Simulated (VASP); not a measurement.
# Hf3N4 (Fd-3m) in VASP: a series of runs

The runs below take Hf3N4 through single point, with r2SCAN.

Everything below comes from runs of VASP 6.6.1. Logs are shortened: lines on timing, memory, paths and dates and some standing lists are left out, and cuts for length are marked.

### Step 1. The cell of the first run

The structure is cubic, space group Fd-3m (No. 227). Conventional cell: a = 9.017 Å, b = 9.017 Å, c = 9.017 Å, α = 90.00°, β = 90.00°, γ = 90.00°. Within 2.9 Å of Hf (site symmetry -3m) lie 6 N at 2.19 Å. Hf (site symmetry -43m) has 4 N at 2.07 Å within 2.7 Å. Within 2.7 Å of N (site symmetry 3m) lie 4 Hf at 2.07 to 2.19 Å.

### Step 2. Single point, r2SCAN

POSCAR

```
Hf3N4
1.0
    0.0000000000      4.5084941700      4.5084941700
    4.5084941700      0.0000000000      4.5084941700
    4.5084941700      4.5084941700      0.0000000000
Hf N
6 8
Direct
    0.1250000000      0.1250000000      0.6250000000
    0.1250000000      0.1250000000      0.1250000000
    0.7500000000      0.7500000000      0.7500000000
    0.1250000000      0.6250000000      0.1250000000
    0.5000000000      0.5000000000      0.5000000000
    0.6250000000      0.1250000000      0.1250000000
    0.3672131200      0.3672131200      0.8983606300
    0.3672131200      0.8983606300      0.3672131200
    0.8983606300      0.3672131200      0.3672131200
    0.3672131200      0.3672131200      0.3672131200
    0.8827868800      0.8827868800      0.8827868800
    0.3516393700      0.8827868800      0.8827868800
    0.8827868800      0.8827868800      0.3516393700
    0.8827868800      0.3516393700      0.8827868800
```

INCAR.step1

```
SYSTEM = Hf3N4
ALGO = Normal ; EDIFF = 1E-5
ENCUT = 660 ; GGA = PE
GGA_COMPAT = .False. ; ISMEAR = 0
LASPH = .True. ; LCHARG = .False.
LREAL = .False. ; LWAVE = .True.
NBANDS = 63 ; NELM = 120
PREC = Accurate ; SIGMA = 0.1
```

INCAR.step2

```
SYSTEM = Hf3N4
ALGO = Normal ; EDIFF = 1E-6
ENCUT = 660 ; GGA_COMPAT = .False.
ISIF = 2 ; ISMEAR = 0
ISTART = 1 ; LASPH = .True.
LCHARG = .True. ; LELF = .True.
LMIXTAU = .True. ; LREAL = .False.
LVHAR = .True. ; LWAVE = .False.
METAGGA = R2SCAN ; NBANDS = 63
NELM = 120 ; PREC = Accurate
SIGMA = 0.1
```

KPOINTS

```
k-points
0
Gamma
  4 4 4
  0 0 0
```

Potentials or basis: VASP PAW PBE potentials, release 64 (Hf_pv, N).

Command:

```sh
$ cat potpaw_PBE.64/Hf_pv/POTCAR potpaw_PBE.64/N/POTCAR > POTCAR
$ cp INCAR.step1 INCAR
$ mpirun -np 1 vasp_std > vasp.out
$ cp INCAR.step2 INCAR
$ mpirun -np 1 vasp_std > vasp.out
```

OUTCAR:

```text
SYSTEM = Hf3N4
   EDIFF = 1E-6
   ENCUT = 660
   ISIF = 2
   ISMEAR = 0
   ISTART = 1
   LASPH = .True.
   LREAL = .False.
   METAGGA = R2SCAN
   NELM = 120
   PREC = Accurate

 ion  position               nearest neighbor table
   1  0.125  0.125  0.625-  10 2.19  11 2.19   8 2.19   9 2.19  12 2.19  14 2.19   2 3.19   2 3.19
                             4 3.19   6 3.19   4 3.19   6 3.19   3 3.74   5 3.74   5 3.74   3 3.74
   2  0.125  0.125  0.125-   7 2.19   8 2.19   9 2.19  12 2.19  13 2.19  14 2.19   1 3.19   4 3.19
                             6 3.19   1 3.19   4 3.19   6 3.19   3 3.74   5 3.74   3 3.74   5 3.74
   3  0.750  0.750  0.750-  12 2.07  13 2.07  14 2.07  11 2.07   4 3.74   6 3.74   1 3.74   6 3.74
                             1 3.74   4 3.74   1 3.74   2 3.74   2 3.74   4 3.74   2 3.74   6 3.74
   4  0.125  0.625  0.125-  10 2.19  11 2.19   7 2.19   9 2.19  12 2.19  13 2.19   2 3.19   1 3.19
                             1 3.19   2 3.19   6 3.19   6 3.19   3 3.74   5 3.74   5 3.74   3 3.74
   5  0.500  0.500  0.500-   7 2.07   8 2.07   9 2.07  10 2.07   4 3.74   6 3.74   1 3.74   4 3.74
                             1 3.74   6 3.74   4 3.74   6 3.74   2 3.74   2 3.74   2 3.74   1 3.74
   6  0.625  0.125  0.125-  10 2.19  11 2.19   7 2.19   8 2.19  13 2.19  14 2.19   2 3.19   1 3.19
                             4 3.19   1 3.19   2 3.19   4 3.19   5 3.74   3 3.74   5 3.74   3 3.74
   7  0.367  0.367  0.898-   5 2.07   2 2.19   4 2.19   6 2.19
   8  0.367  0.898  0.367-   5 2.07   2 2.19   1 2.19   6 2.19
   9  0.898  0.367  0.367-   5 2.07   2 2.19   4 2.19   1 2.19
  10  0.367  0.367  0.367-   5 2.07   1 2.19   4 2.19   6 2.19
  11  0.883  0.883  0.883-   3 2.07   1 2.19   4 2.19   6 2.19
  12  0.352  0.883  0.883-   3 2.07   2 2.19   1 2.19   4 2.19
  13  0.883  0.883  0.352-   3 2.07   2 2.19   4 2.19   6 2.19
  14  0.883  0.352  0.883-   3 2.07   2 2.19   1 2.19   6 2.19

  LATTYP: Found a face centered cubic cell.
 ALAT       =     9.0169883400

  Lattice vectors:

 A1 = (   0.0000000000,   4.5084941700,   4.5084941700)
 A2 = (   4.5084941700,   0.0000000000,   4.5084941700)
 A3 = (   4.5084941700,   4.5084941700,   0.0000000000)

Analysis of symmetry for initial positions (statically):
=====================================================================
 Subroutine PRICEL returns:
 Original cell was already a primitive cell.

 Routine SETGRP: Setting up the symmetry group for a
 face centered cubic supercell.

 Subroutine GETGRP returns: Found 48 space group operations
 (whereof 24 operations were pure point group operations)
 out of a pool of 48 trial point group operations.

The static configuration has the point symmetry T_d .
 The point group associated with its full space group is O_h .

Analysis of symmetry for dynamics (positions and initial velocities):
=====================================================================
 Subroutine PRICEL returns:
 Original cell was already a primitive cell.

 Routine SETGRP: Setting up the symmetry group for a
 face centered cubic supercell.

 Subroutine GETGRP returns: Found 48 space group operations
 (whereof 24 operations were pure point group operations)
 out of a pool of 48 trial point group operations.

The dynamic configuration has the point symmetry T_d .
 The point group associated with its full space group is O_h .

 Subroutine INISYM returns: Found 48 space group operations
 (whereof 24 operations are pure point group operations),
 and found     1 'primitive' translations

----------------------------------------------------------------------------------------

                                     Primitive cell

  volume of cell :     183.2840

  direct lattice vectors                    reciprocal lattice vectors
     0.000000000  4.508494170  4.508494170    -0.110901774  0.110901774  0.110901774
     4.508494170  0.000000000  4.508494170     0.110901774 -0.110901774  0.110901774
     4.508494170  4.508494170  0.000000000     0.110901774  0.110901774 -0.110901774

  length of vectors
     6.375973601  6.375973601  6.375973601     0.192087507  0.192087507  0.192087507

  position of ions in fractional coordinates (direct lattice)
     0.125000000  0.125000000  0.625000000
     0.125000000  0.125000000  0.125000000
     0.750000000  0.750000000  0.750000000
     0.125000000  0.625000000  0.125000000
     0.500000000  0.500000000  0.500000000
     0.625000000  0.125000000  0.125000000
     0.367213120  0.367213120  0.898360630
[... 42 lines left out ...]

  Shift w.r.t. Gamma in fractional coordinates (k-lattice)
     0.000000000  0.000000000  0.000000000

 Subroutine IBZKPT returns following result:
 ===========================================

 Found      8 irreducible k-points:

 Following reciprocal coordinates:
            Coordinates               Weight
  0.000000  0.000000  0.000000      1.000000
  0.250000  0.000000  0.000000      8.000000
  0.500000  0.000000  0.000000      4.000000
  0.250000  0.250000  0.000000      6.000000
  0.500000  0.250000  0.000000     24.000000
 -0.250000  0.250000  0.000000     12.000000
  0.500000  0.500000  0.000000      3.000000
 -0.250000  0.500000  0.250000      6.000000
   k-points           NKPTS =      8   k-points in BZ     NKDIM =      8   number of bands    NBANDS=     63
   number of dos      NEDOS =    301   number of ions     NIONS =     14
   total plane-waves  NPLWV = 157464
   dimension x,y,z NGX =    54 NGY =   54 NGZ =   54
   dimension x,y,z NGXF=   108 NGYF=  108 NGZF=  108
   ions per type =               6   8
   NGX,Y,Z   is equivalent  to a cutoff of  14.08, 14.08, 14.08 a.u.
   NGXF,Y,Z  is equivalent  to a cutoff of  28.16, 28.16, 28.16 a.u.
 SYSTEM =  Hf3N4
   PREC   = accura    normal or accurate (medium, high low for compatibility)
   ISTART =      1    job   : 0-new  1-cont  2-samecut
   ICHARG =      0    charge: 1-file 2-atom 10-const
   ISPIN  =      1    spin polarized calculation?
   LNONCOLLINEAR =      F non collinear calculations
   LSORBIT =      F    spin-orbit coupling
   LASPH  =      T    aspherical Exc in radial PAW
   ENCUT  =  660.0 eV  48.51 Ry    6.96 a.u.  13.36 13.36 13.36*2*pi/ulx,y,z
   NELM   =    120;   NELMIN=  2; NELMDL=  0     # of ELM steps
   EDIFF  = 0.1E-05   stopping-criterion for ELM
   LREAL  =      F    real-space projection
   EDIFFG = 0.1E-04   stopping-criterion for IOM
   NSW    =      0    number of steps for IOM
   IBRION =     -1    ionic relax: 0-MD 1-quasi-New 2-CG
   NFREE  =      0    steps in history (QN), initial steepest desc. (CG)
   ISIF   =      2    stress and relaxation
   ISYM   =      2    0-nonsym 1-usesym 2-fastsym
   POTIM  = 0.5000    time-step for ionic-motion
   TEBEG  =    0.0;   TEEND  =   0.0 temperature during run
   PSTRESS=    0.0 pullay stress
   NELECT =     100.0000    total number of electrons
   NUPDOWN=      -1.0000    fix difference up-down
   EMIN   =  10.00;   EMAX   =-10.00  energy-range for DOS
   EFERMI =   0.00;   METHOD = LEGACY
   ISMEAR =     0;   SIGMA  =   0.10  broadening in eV -4-tet -1-fermi 0-gaus
   EFERMI_NEDOS =   21; number of points for ismear=-14 and -15
   IALGO  =     38    algorithm
   IMIX   =      4    mixing-type and parameters
     AMIX     =   0.40;   BMIX     =  1.00
     AMIX_MAG =   1.60;   BMIX_MAG =  1.00
  volume/ion in A,a.u.               =      13.09        88.35
  Fermi-wavevector in a.u.,A,eV,Ry     =   1.337724  2.527933 24.347716  1.789507
  Thomas-Fermi vector in A             =   2.466251
   LORBIT       =      0    0 simple, 1 ext, 2 COOP (PROOUT), +10 PAW based schemes
   METAGGA = R2SCAN    functional components
   LHFCALC =     F    Hartree Fock is set to
   AEXX    =    0.0000 exact exchange contribution
   IVDW    =     0    specifies the selected vdW correction
   LEPSILON=     F    determine dielectric tensor
   LRPA    =     F    only Hartree local field effects (RPA)
 non-spin polarized calculation
 Gauss-broadening in eV      SIGMA  =   0.10
  energy-cutoff  :      660.00
  volume of cell :      183.28
 maximum number of plane-waves:      7120
 NGX is ok and might be reduce to    54
   NGX = 27   NGY = 27   NGZ = 27

 number of electron     100.0000000 magnetization

 Free energy of the ion-electron system (eV)
  ---------------------------------------------------
  ext. energy  EPLUGINS =         0.00000000
  ---------------------------------------------------
  free energy    TOTEN  =      -371.30984769 eV

  energy without entropy =     -371.30984769  energy(sigma->0) =     -371.30984769

 E-fermi :   4.5707     XC(G=0): -12.1169

 val. band max:        4.0391868348   @ k =   0.5000   0.5000   0.0000
 cond. band min:       5.3468585395   @ k =   0.0000   0.0000   0.0000
 fundamental gap:      1.3076717047
 Fermi energy:         4.5706895104

 k-point     1 :       0.0000    0.0000    0.0000
  band No.  band energies     occupation
      1     -27.3007      2.00000
      2     -26.9892      2.00000
      3     -26.9892      2.00000
      4     -26.9892      2.00000
      5     -26.8441      2.00000
      6     -26.8441      2.00000
[... 509 lines left out ...]
     61       9.3614      0.00000
     62       9.3614      0.00000
 [bands above 62 left out]

------------------------ aborting loop because EDIFF is reached ----------------------------------------

  FORCE on cell =-STRESS in cart. coord.  units (eV):
  Direction    XX          YY          ZZ          XY          YZ          ZX
  --------------------------------------------------------------------------------------
  -------------------------------------------------------------------------------------
  Total       -0.0039073     -0.0039073     -0.0039073      0.0000000      0.0000000      0.0000000
  in kB       -0.0341553     -0.0341553     -0.0341553      0.0000000      0.0000000      0.0000000
  external PRESSURE =      -0.0341553 kB  Pullay stress =       0.0000000 kB

 VOLUME and BASIS-vectors are now :
 -----------------------------------------------------------------------------
  energy-cutoff  :      660.00
  volume of cell :      183.28
      direct lattice vectors                 reciprocal lattice vectors
     0.000000000  4.508494170  4.508494170    -0.110901774  0.110901774  0.110901774
     4.508494170  0.000000000  4.508494170     0.110901774 -0.110901774  0.110901774
     4.508494170  4.508494170  0.000000000     0.110901774  0.110901774 -0.110901774

 POSITION                                       TOTAL-FORCE (eV/Angst)
 -----------------------------------------------------------------------------------
      3.38137      3.38137      1.12712        -0.000000      0.000000     -0.000000
      1.12712      1.12712      1.12712        -0.000000      0.000000     -0.000000
      6.76274      6.76274      6.76274        -0.000000      0.000000     -0.000000
      3.38137      1.12712      3.38137        -0.000000      0.000000     -0.000000
      4.50849      4.50849      4.50849        -0.000000      0.000000     -0.000000
      1.12712      3.38137      3.38137        -0.000000      0.000000     -0.000000
      5.70583      5.70583      3.31116         0.009366      0.009366     -0.009366
      5.70583      3.31116      5.70583         0.009366     -0.009366      0.009366
      3.31116      5.70583      5.70583        -0.009366      0.009366      0.009366
      3.31116      3.31116      3.31116        -0.009366     -0.009366     -0.009366
      7.96008      7.96008      7.96008         0.009366      0.009366      0.009366
      7.96008      5.56540      5.56540         0.009366     -0.009366     -0.009366
      5.56540      5.56540      7.96008        -0.009366     -0.009366      0.009366
      5.56540      7.96008      5.56540        -0.009366      0.009366     -0.009366
 -----------------------------------------------------------------------------------
    total drift:                                0.000000      0.000000     -0.000000

  FREE ENERGIE OF THE ION-ELECTRON SYSTEM (eV)
  ---------------------------------------------------
  free  energy   TOTEN  =      -371.3098476860 eV

  energy  without entropy=     -371.3098476860  energy(sigma->0) =     -371.30984769
```

Wall time 18 min (1 thread of Oxide Virtual Turin-like, shared host); peak memory 0.44 GiB.

Results:

| Quantity | Value |
| --- | --- |
| Free energy | -371.3098 eV |
| Pressure | 0.0 GPa |
| Largest force | 0.016 eV/Å |
| Band gap on the k mesh | 1.31 eV (least direct gap 1.48 eV) |

Forces on the atoms (eV/Å):
```
Hf   0.000  0.000  0.000
Hf   0.000  0.000  0.000
Hf   0.000  0.000  0.000
Hf   0.000  0.000  0.000
Hf   0.000  0.000  0.000
Hf   0.000  0.000  0.000
N    0.009  0.009 -0.009
N    0.009 -0.009  0.009
N   -0.009  0.009  0.009
N   -0.009 -0.009 -0.009
N    0.009  0.009  0.009
N    0.009 -0.009 -0.009
N   -0.009 -0.009  0.009
N   -0.009  0.009 -0.009
```

Caveat: the PAW data sets were made with another functional, which shifts forces and pressure a little; spin-orbit coupling is left out, which moves the levels of the heavy elements. A k mesh can miss the band edges.

### Step 3. Single point, r2SCAN

This run uses another cell than the first one, of 13.21 Å³/atom.

POSCAR

```
Hf3N4
1.0
    0.0000000000      4.5214941423      4.5214941423
    4.5214941423      0.0000000000      4.5214941423
    4.5214941423      4.5214941423      0.0000000000
Hf N
6 8
Direct
    0.1250000000      0.1250000000      0.6250000000
    0.1250000000      0.1250000000      0.1250000000
    0.7500000000      0.7500000000      0.7500000000
    0.1250000000      0.6250000000      0.1250000000
    0.5000000000      0.5000000000      0.5000000000
    0.6250000000      0.1250000000      0.1250000000
    0.3672654160      0.3672654160      0.8982037521
    0.3672654160      0.8982037521      0.3672654160
    0.8982037521      0.3672654160      0.3672654160
    0.3672654160      0.3672654160      0.3672654160
    0.8827345840      0.8827345840      0.8827345840
    0.3517962479      0.8827345840      0.8827345840
    0.8827345840      0.8827345840      0.3517962479
    0.8827345840      0.3517962479      0.8827345840
```

INCAR.step1

```
SYSTEM = Hf3N4
PREC     = Accurate       ! precision mode
ENCUT    = 660            ! plane-wave cutoff, eV
ISMEAR   = 0              ! smearing method
SIGMA    = 0.02           ! smearing width, eV
LREAL    = .FALSE.        ! projectors in reciprocal space
LASPH    = .TRUE.         ! aspherical terms in the spheres
NELM     = 120            ! most SCF steps
NBANDS   = 63             ! bands
GGA      = PE             ! functional
ALGO     = Normal         ! electronic algorithm
EDIFF    = 1E-5           ! SCF threshold, eV
LWAVE    = .TRUE.         ! write WAVECAR
LCHARG   = .FALSE.        ! write CHGCAR
GGA_COMPAT= .FALSE.
```

INCAR.step2

```
SYSTEM = Hf3N4
PREC     = Accurate       ! precision mode
ENCUT    = 660            ! plane-wave cutoff, eV
EDIFF    = 1E-6           ! SCF threshold, eV
ISMEAR   = 0              ! smearing method
SIGMA    = 0.02           ! smearing width, eV
LREAL    = .FALSE.        ! projectors in reciprocal space
LASPH    = .TRUE.         ! aspherical terms in the spheres
NELM     = 120            ! most SCF steps
ALGO     = Normal         ! electronic algorithm
ISIF     = 2              ! what is computed and relaxed
LWAVE    = .FALSE.        ! write WAVECAR
LCHARG   = .FALSE.        ! write CHGCAR
METAGGA  = R2SCAN         ! meta-GGA
LMIXTAU  = .TRUE.       
NBANDS   = 63             ! bands
ISTART   = 1            
GGA_COMPAT= .FALSE.
```

KPOINTS

```
Automatic mesh
0
G
  6 6 6
  0 0 0
```

Potentials or basis: VASP PAW PBE potentials, release 64 (Hf_pv, N).

Command:

```sh
$ cat potpaw_PBE.64/Hf_pv/POTCAR potpaw_PBE.64/N/POTCAR > POTCAR
$ cp INCAR.step1 INCAR
$ mpirun -np 1 vasp_std > vasp.out
$ cp INCAR.step2 INCAR
$ mpirun -np 1 vasp_std > vasp.out
```

Run time: 51 min. Hardware: 1 thread of Oxide Virtual Turin-like, shared host; peak memory 0.51 GiB.

Results (log left out):

| Quantity | Value |
| --- | --- |
| Free energy | -371.3035 eV |
| Pressure | -2.0 GPa |
| Largest force | 0.058 eV/Å |
| Band gap on the k mesh | 1.32 eV (least direct gap 1.49 eV) |

Forces in eV/Å, atoms in the order of the input:
```
Hf   0.000  0.000  0.000
Hf   0.000  0.000  0.000
Hf   0.000  0.000  0.000
Hf   0.000  0.000  0.000
Hf   0.000  0.000  0.000
Hf   0.000  0.000  0.000
N    0.033  0.033 -0.033
N    0.033 -0.033  0.033
N   -0.033  0.033  0.033
N   -0.033 -0.033 -0.033
N    0.033  0.033  0.033
N    0.033 -0.033 -0.033
N   -0.033 -0.033  0.033
N   -0.033  0.033 -0.033
```

Levels at points of the mesh, in eV from the valence-band top:
```tsv
k point	band 48	band 49	band 50	band 51	band 52	band 53
(0.00, 0.00, 0.00)	-0.17	-0.17	-0.17	1.32	1.32	3.28
(0.50, 0.00, 0.00)	-0.58	-0.58	-0.20	2.75	3.20	3.20
(0.50, 0.50, 0.00)	-1.35	0.00	0.00	3.08	3.08	3.51
```

Caveat: the PAW data sets were made with another functional, which shifts forces and pressure a little; spin-orbit coupling is left out, which moves the levels of the heavy elements. A k mesh can miss the band edges.
